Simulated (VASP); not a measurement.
# Sr (P6_3/mmc) in VASP: further runs

Sr is run at these levels: PBE+D3(BJ); tasks: single point.

Everything below comes from runs of VASP 6.6.1. Logs are shortened: lines on timing, memory, paths and dates and some standing lists are left out, and cuts for length are marked.

## Step 1: The cell of the first run

Symmetry: P6_3/mmc, No. 194, hexagonal system. Conventional cell: a = 4.286 Å, b = 4.286 Å, c = 13.997 Å, α = 90.00°, β = 90.00°, γ = 120.00°. Within 5.6 Å of Sr (site symmetry -3m) lie 12 Sr at 4.29 Å. Sr (site symmetry -6m2) has 12 Sr at 4.29 Å within 5.6 Å.

This isn't the form of Sr at room conditions, which is fcc.

## Step 2: Single point, PBE+D3(BJ)

INCAR

```
SYSTEM = Sr
ALGO     = Normal         ! electronic algorithm
EDIFF    = 1E-6           ! SCF threshold, eV
ENCUT    = 520            ! plane-wave cutoff, eV
GGA      = PE             ! functional
ISIF     = 2              ! what is computed and relaxed
ISMEAR   = 0              ! smearing method
IVDW     = 12             ! dispersion correction
LASPH    = .True.         ! aspherical terms in the spheres
LCHARG   = .False.        ! write CHGCAR
LREAL    = .False.        ! projectors in reciprocal space
LWAVE    = .False.        ! write WAVECAR
NBANDS   = 28             ! bands
NELM     = 80             ! most SCF steps
PREC     = Accurate       ! precision mode
SIGMA    = 0.1            ! smearing width, eV
```

KPOINTS

```
k-points
0
Gamma
  6 6 2
  0 0 0
```

POSCAR

```
Sr
1.0
    4.2860380931      0.0000000000      0.0000000000
   -2.1430190465      3.7118178703      0.0000000000
    0.0000000000      0.0000000000     13.9972001958
Sr
4
Direct
    0.0000000000      0.0000000000      0.0000000000
    0.3333333333      0.6666666667      0.2500000000
    0.0000000000      0.0000000000      0.5000000000
    0.6666666667      0.3333333333      0.7500000000
```

Potentials or basis: VASP PAW PBE potentials, release 64 (Sr_sv).

Command:

```bash
$ cat potpaw_PBE.64/Sr_sv/POTCAR > POTCAR
$ mpirun -np 1 vasp_std > vasp.out
```

OUTCAR:

```text
SYSTEM = Sr
   EDIFF = 1E-6
   ENCUT = 520
   GGA = PE
   ISIF = 2
   ISMEAR = 0
   IVDW = 12
   LASPH = .True.
   LREAL = .False.
   NELM = 80
   PREC = Accurate
 IVDW          = 12

 ion  position               nearest neighbor table
   1  0.000  0.000  0.000-   2 4.29   4 4.29   4 4.29   2 4.29   4 4.29   2 4.29
   2  0.333  0.667  0.250-   1 4.29   3 4.29   1 4.29   3 4.29   1 4.29   3 4.29
   3  0.000  0.000  0.500-   2 4.29   4 4.29   4 4.29   2 4.29   4 4.29   2 4.29
   4  0.667  0.333  0.750-   1 4.29   3 4.29   1 4.29   3 4.29   1 4.29   3 4.29

  LATTYP: Found a hexagonal cell.
 ALAT       =     4.2860380931
 C/A-ratio  =     3.2657666338

  Lattice vectors:

 A1 = (   4.2860380931,   0.0000000000,   0.0000000000)
 A2 = (  -2.1430190465,   3.7118178703,   0.0000000000)
 A3 = (   0.0000000000,   0.0000000000,  13.9972001958)

Analysis of symmetry for initial positions (statically):
=====================================================================
 Subroutine PRICEL returns:
 Original cell was already a primitive cell.

 Routine SETGRP: Setting up the symmetry group for a
 hexagonal supercell.

 Subroutine GETGRP returns: Found 24 space group operations
 (whereof 12 operations were pure point group operations)
 out of a pool of 24 trial point group operations.

The static configuration has the point symmetry D_3d.
 The point group associated with its full space group is D_6h.

Analysis of symmetry for dynamics (positions and initial velocities):
=====================================================================
 Subroutine PRICEL returns:
 Original cell was already a primitive cell.

 Routine SETGRP: Setting up the symmetry group for a
 hexagonal supercell.

 Subroutine GETGRP returns: Found 24 space group operations
 (whereof 12 operations were pure point group operations)
 out of a pool of 24 trial point group operations.

The dynamic configuration has the point symmetry D_3d.
 The point group associated with its full space group is D_6h.

 Subroutine INISYM returns: Found 24 space group operations
 (whereof 12 operations are pure point group operations),
 and found     1 'primitive' translations

----------------------------------------------------------------------------------------

                                     Primitive cell

  volume of cell :     222.6814

  direct lattice vectors                    reciprocal lattice vectors
     4.286038093  0.000000000  0.000000000     0.233315705  0.134704885  0.000000000
    -2.143019047  3.711817870  0.000000000     0.000000000  0.269409770  0.000000000
     0.000000000  0.000000000 13.997200196     0.000000000  0.000000000  0.071442859

  length of vectors
     4.286038093  4.286038093 13.997200196     0.269409770  0.269409770  0.071442859

  position of ions in fractional coordinates (direct lattice)
     0.000000000  0.000000000  0.000000000
     0.333333333  0.666666667  0.250000000
     0.000000000  0.000000000  0.500000000
     0.666666667  0.333333333  0.750000000

  ion indices of the primitive-cell ions
   primitive index   ion index
                 1           1
                 2           2
                 3           3
                 4           4

----------------------------------------------------------------------------------------

 KPOINTS: k-points

Automatic generation of k-mesh.
 Grid dimensions read from file:
 generate k-points for:    6    6    2

 Generating k-lattice:

  Cartesian coordinates                     Fractional coordinates (reciprocal lattice)
     0.038885951  0.022450814  0.000000000     0.166666667 -0.000000000  0.000000000
     0.000000000  0.044901628  0.000000000     0.000000000  0.166666667  0.000000000
     0.000000000  0.000000000  0.035721430     0.000000000  0.000000000  0.500000000

  Length of vectors
     0.044901628  0.044901628  0.035721430

  Shift w.r.t. Gamma in fractional coordinates (k-lattice)
     0.000000000  0.000000000  0.000000000

 Subroutine IBZKPT returns following result:
 ===========================================

 Found     14 irreducible k-points:

 Following reciprocal coordinates:
            Coordinates               Weight
  0.000000  0.000000  0.000000      1.000000
  0.166667 -0.000000  0.000000      6.000000
  0.333333 -0.000000  0.000000      6.000000
  0.500000 -0.000000  0.000000      3.000000
  0.166667  0.166667  0.000000      6.000000
  0.333333  0.166667  0.000000     12.000000
  0.333333  0.333333  0.000000      2.000000
  0.000000  0.000000  0.500000      1.000000
  0.166667 -0.000000  0.500000      6.000000
  0.333333 -0.000000  0.500000      6.000000
  0.500000 -0.000000  0.500000      3.000000
  0.166667  0.166667  0.500000      6.000000
  0.333333  0.166667  0.500000     12.000000
  0.333333  0.333333  0.500000      2.000000
   k-points           NKPTS =     14   k-points in BZ     NKDIM =     14   number of bands    NBANDS=     28
   number of dos      NEDOS =    301   number of ions     NIONS =      4
   total plane-waves  NPLWV = 110592
   dimension x,y,z NGX =    32 NGY =   32 NGZ =  108
   dimension x,y,z NGXF=    64 NGYF=   64 NGZF=  216
   ions per type =               4
   NGX,Y,Z   is equivalent  to a cutoff of  12.41, 12.41, 12.83 a.u.
   NGXF,Y,Z  is equivalent  to a cutoff of  24.82, 24.82, 25.65 a.u.
 SYSTEM =  Sr
   PREC   = accura    normal or accurate (medium, high low for compatibility)
   ISTART =      0    job   : 0-new  1-cont  2-samecut
   ICHARG =      2    charge: 1-file 2-atom 10-const
   ISPIN  =      1    spin polarized calculation?
   LNONCOLLINEAR =      F non collinear calculations
   LSORBIT =      F    spin-orbit coupling
   LASPH  =      T    aspherical Exc in radial PAW
   ENCUT  =  520.0 eV  38.22 Ry    6.18 a.u.   7.97  7.97 26.03*2*pi/ulx,y,z
   NELM   =     80;   NELMIN=  2; NELMDL= -5     # of ELM steps
   EDIFF  = 0.1E-05   stopping-criterion for ELM
   LREAL  =      F    real-space projection
   EDIFFG = 0.1E-04   stopping-criterion for IOM
   NSW    =      0    number of steps for IOM
   IBRION =     -1    ionic relax: 0-MD 1-quasi-New 2-CG
   NFREE  =      0    steps in history (QN), initial steepest desc. (CG)
   ISIF   =      2    stress and relaxation
   ISYM   =      2    0-nonsym 1-usesym 2-fastsym
   POTIM  = 0.5000    time-step for ionic-motion
   TEBEG  =    0.0;   TEEND  =   0.0 temperature during run
   PSTRESS=    0.0 pullay stress
   NELECT =      40.0000    total number of electrons
   NUPDOWN=      -1.0000    fix difference up-down
   EMIN   =  10.00;   EMAX   =-10.00  energy-range for DOS
   EFERMI =   0.00;   METHOD = LEGACY
   ISMEAR =     0;   SIGMA  =   0.10  broadening in eV -4-tet -1-fermi 0-gaus
   EFERMI_NEDOS =   21; number of points for ismear=-14 and -15
   IALGO  =     38    algorithm
   IMIX   =      4    mixing-type and parameters
     AMIX     =   0.40;   BMIX     =  1.00
     AMIX_MAG =   1.60;   BMIX_MAG =  1.00
  volume/ion in A,a.u.               =      55.67       375.68
  Fermi-wavevector in a.u.,A,eV,Ry     =   0.923706  1.745550 11.608925  0.853232
  Thomas-Fermi vector in A             =   2.049371
   LORBIT       =      0    0 simple, 1 ext, 2 COOP (PROOUT), +10 PAW based schemes
   GGA     = PE    functional components
   LHFCALC =     F    Hartree Fock is set to
   AEXX    =    0.0000 exact exchange contribution
   IVDW    =    12    specifies the selected vdW correction
   LEPSILON=     F    determine dielectric tensor
   LRPA    =     F    only Hartree local field effects (RPA)
 non-spin polarized calculation
 Gauss-broadening in eV      SIGMA  =   0.10
  energy-cutoff  :      520.00
  volume of cell :      222.68
 maximum number of plane-waves:      6030
 NGX is ok and might be reduce to    32

 number of electron      40.0000000 magnetization

 Free energy of the ion-electron system (eV)
  ---------------------------------------------------
  ext. energy  EPLUGINS =         0.00000000
  ---------------------------------------------------
  free energy    TOTEN  =        -6.50560485 eV

  energy without entropy =       -6.46305577  energy(sigma->0) =       -6.48433031

 E-fermi :   1.5545     XC(G=0):  -7.3129

 val. band max:        1.5438568404   @ k =   0.3333   0.1667   0.0000
 cond. band min:       1.5595652410   @ k =   0.3333  -0.0000   0.0000
 fundamental gap:      0.0157084006
 Fermi energy:         1.5545203852

 k-point     1 :       0.0000    0.0000    0.0000
  band No.  band energies     occupation
      1     -35.0923      2.00000
      2     -35.0876      2.00000
      3     -35.0832      2.00000
      4     -35.0785      2.00000
      5     -17.1680      2.00000
      6     -17.0789      2.00000
[... 20 lines left out ...]
     27       3.8088      0.00000
     28       3.8626      0.00000

 k-point     2 :       0.1667   -0.0000    0.0000
  band No.  band energies     occupation
      1     -35.0894      2.00000
      2     -35.0855      2.00000
      3     -35.0810      2.00000
      4     -35.0771      2.00000
      5     -17.1521      2.00000
      6     -17.0859      2.00000
[... 20 lines left out ...]
     27       3.8682      0.00000
     28       4.0372      0.00000

 k-point     3 :       0.3333   -0.0000    0.0000
  band No.  band energies     occupation
      1     -35.0833      2.00000
      2     -35.0811      2.00000
      3     -35.0767      2.00000
      4     -35.0745      2.00000
      5     -17.1353      2.00000
      6     -17.1344      2.00000
[... 20 lines left out ...]
     27       3.3565      0.00000
     28       3.6191      0.00000

 k-point     4 :       0.5000   -0.0000    0.0000
  band No.  band energies     occupation
      1     -35.0798      2.00000
      2     -35.0789      2.00000
      3     -35.0745      2.00000
      4     -35.0736      2.00000
      5     -17.1678      2.00000
      6     -17.1629      2.00000
[... 268 lines left out ...]
     27       3.4799      0.00000
     28       3.4799      0.00000

 k-point    13 :       0.3333    0.1667    0.5000
  band No.  band energies     occupation
      1     -35.0794      2.00000
      2     -35.0794      2.00000
      3     -35.0740      2.00000
      4     -35.0740      2.00000
      5     -17.1409      2.00000
      6     -17.1409      2.00000
[... 20 lines left out ...]
     27       3.0676      0.00000
     28       3.0676      0.00000

 k-point    14 :       0.3333    0.3333    0.5000
  band No.  band energies     occupation
      1     -35.0778      2.00000
      2     -35.0778      2.00000
      3     -35.0734      2.00000
      4     -35.0734      2.00000
      5     -17.1263      2.00000
      6     -17.1263      2.00000
[... 20 lines left out ...]
     27       2.5005      0.00000
     28       2.5005      0.00000

------------------------ aborting loop because EDIFF is reached ----------------------------------------

 Edisp (eV)   -0.77236

 E8    (eV) :    -0.4229

  FORCE on cell =-STRESS in cart. coord.  units (eV):
  Direction    XX          YY          ZZ          XY          YZ          ZX
  --------------------------------------------------------------------------------------
  -------------------------------------------------------------------------------------
  Total      -0.89240    -0.89240    -0.84906    -0.00000    -0.00000     0.00000
  in kB      -6.42073    -6.42073    -6.10894    -0.00000    -0.00000     0.00000
  external pressure =       -6.32 kB  Pullay stress =        0.00 kB

 VOLUME and BASIS-vectors are now :
 -----------------------------------------------------------------------------
  energy-cutoff  :      520.00
  volume of cell :      222.68
      direct lattice vectors                 reciprocal lattice vectors
     4.286038093  0.000000000  0.000000000     0.233315705  0.134704885  0.000000000
    -2.143019047  3.711817870  0.000000000     0.000000000  0.269409770  0.000000000
     0.000000000  0.000000000 13.997200196     0.000000000  0.000000000  0.071442859

 POSITION                                       TOTAL-FORCE (eV/Angst)
 -----------------------------------------------------------------------------------
      0.00000      0.00000      0.00000        -0.000000      0.000000     -0.000000
     -0.00000      2.47455      3.49930        -0.000000     -0.000000     -0.000000
      0.00000      0.00000      6.99860        -0.000000      0.000000     -0.000000
      2.14302      1.23727     10.49790         0.000000      0.000000      0.000000
 -----------------------------------------------------------------------------------
    total drift:                               -0.000000      0.000000      0.000000

  FREE ENERGIE OF THE ION-ELECTRON SYSTEM (eV)
  ---------------------------------------------------
  free  energy   TOTEN  =        -7.2779640510 eV

  energy  without entropy=       -7.2354149771  energy(sigma->0) =       -7.25668951
```

Wall time 2.6 min (1 thread of Intel Xeon 8259CL, shared host); peak memory 0.35 GiB.

What came out:

| Quantity | Value |
| --- | --- |
| Free energy | -7.2780 eV |
| Pressure | -0.6 GPa |
| Band gap on the k mesh | zero (bands 20 and 21 overlap by 0.21 eV) |
| Dispersion energy per atom | -0.193 eV |

## Step 3: Single point, PBE+D3(BJ)

This run uses another cell than the first one, of 52.27 Å³/atom.

INCAR

```
SYSTEM = Sr
PREC = Accurate
ENCUT = 520
EDIFF = 1E-7
ISMEAR = 0
SIGMA = 0.1
LREAL = .FALSE.
LASPH = .TRUE.
NELM = 100
ALGO = Fast
ISIF = 2
LWAVE = .FALSE.
LCHARG = .FALSE.
GGA = PE
IVDW = 12
NBANDS = 28
```

KPOINTS

```
Automatic mesh
0
G
  12 12 4
  0 0 0
```

POSCAR

```
Sr
1.0
    4.1919815750      0.0000000000      0.0000000000
   -2.0959907875      3.6303625362      0.0000000000
    0.0000000000      0.0000000000     13.7385329191
Sr
4
Direct
    0.0000000000      0.0000000000      0.0000000000
    0.3333333333      0.6666666667      0.2500000000
    0.0000000000      0.0000000000      0.5000000000
    0.6666666667      0.3333333333      0.7500000000
```

Potentials or basis: VASP PAW PBE potentials, release 64 (Sr_sv).

Command:

```bash
$ cat potpaw_PBE.64/Sr_sv/POTCAR > POTCAR
$ mpirun -np 1 vasp_std > vasp.out
```

OUTCAR:

```text
SYSTEM = Sr
   PREC = Accurate
   ENCUT = 520
   EDIFF = 1E-7
   ISMEAR = 0
   LREAL = .FALSE.
   LASPH = .TRUE.
   NELM = 100
   ISIF = 2
   GGA = PE
   IVDW = 12
 IVDW          = 12

 ion  position               nearest neighbor table
   1  0.000  0.000  0.000-   2 4.20   4 4.20   4 4.20   2 4.20   4 4.20   2 4.20
   2  0.333  0.667  0.250-   1 4.20   3 4.20   1 4.20   3 4.20   1 4.20   3 4.20
   3  0.000  0.000  0.500-   2 4.20   4 4.20   4 4.20   2 4.20   4 4.20   2 4.20
   4  0.667  0.333  0.750-   1 4.20   3 4.20   1 4.20   3 4.20   1 4.20   3 4.20

  LATTYP: Found a hexagonal cell.
 ALAT       =     4.1919815750
[... 951 lines left out ...]
  --------------------------------------------------------------------------------------
  -------------------------------------------------------------------------------------
  Total       0.05431     0.05431     0.03952     0.00000     0.00000     0.00000
  in kB       0.41615     0.41615     0.30286     0.00000     0.00000     0.00000
  external pressure =        0.38 kB  Pullay stress =        0.00 kB

 VOLUME and BASIS-vectors are now :
 -----------------------------------------------------------------------------
  energy-cutoff  :      520.00
  volume of cell :      209.08
      direct lattice vectors                 reciprocal lattice vectors
     4.191981575  0.000000000  0.000000000     0.238550667  0.137727292  0.000000000
    -2.095990787  3.630362536  0.000000000     0.000000000  0.275454583  0.000000000
     0.000000000  0.000000000 13.738532919     0.000000000  0.000000000  0.072787976

 POSITION                                       TOTAL-FORCE (eV/Angst)
 -----------------------------------------------------------------------------------
      0.00000      0.00000      0.00000         0.000000      0.000000      0.000000
     -0.00000      2.42024      3.43463        -0.000000      0.000000      0.000000
      0.00000      0.00000      6.86927         0.000000      0.000000      0.000000
      2.09599      1.21012     10.30390         0.000000     -0.000000     -0.000000
 -----------------------------------------------------------------------------------
    total drift:                               -0.000000      0.000000      0.000000

  FREE ENERGIE OF THE ION-ELECTRON SYSTEM (eV)
  ---------------------------------------------------
  free  energy   TOTEN  =        -7.3542696463 eV

  energy  without entropy=       -7.3303650305  energy(sigma->0) =       -7.34231734
```

OSZICAR:

```text
N       E                     dE             d eps       ncg     rms          rms(c)
DAV:   1     0.261049781749E+03    0.26105E+03   -0.18477E+04  3200   0.123E+03
DAV:   2     0.153531045593E+02   -0.24570E+03   -0.24206E+03  3832   0.284E+02
DAV:   3    -0.527684616307E+01   -0.20630E+02   -0.20348E+02  4980   0.588E+01
[... 13 lines left out ...]
RMM:  17    -0.653294979957E+01   -0.62497E-06   -0.49053E-06  4052   0.417E-03    0.499E-04
RMM:  18    -0.653295025865E+01   -0.45908E-06   -0.31937E-06  3715   0.321E-03    0.119E-03
RMM:  19    -0.653295037415E+01   -0.11550E-06   -0.18885E-06  3383   0.244E-03    0.328E-04
RMM:  20    -0.653295048104E+01   -0.10689E-06   -0.11740E-06  3057   0.189E-03    0.448E-04
RMM:  21    -0.653295054606E+01   -0.65016E-07   -0.72765E-07  2862   0.151E-03
   1 F= -.73542696E+01 E0= -.73423173E+01  d E =-.239046E-01
```

Wall time 17 min (1 thread of Intel Xeon 8259CL, shared host); peak memory 0.49 GiB.

What came out:

- Free energy: -7.3543 eV
- Pressure: 0.0 GPa
- Band gap on the k mesh: zero (bands 20 and 21 overlap by 0.19 eV)
- Dispersion energy per atom: -0.205 eV
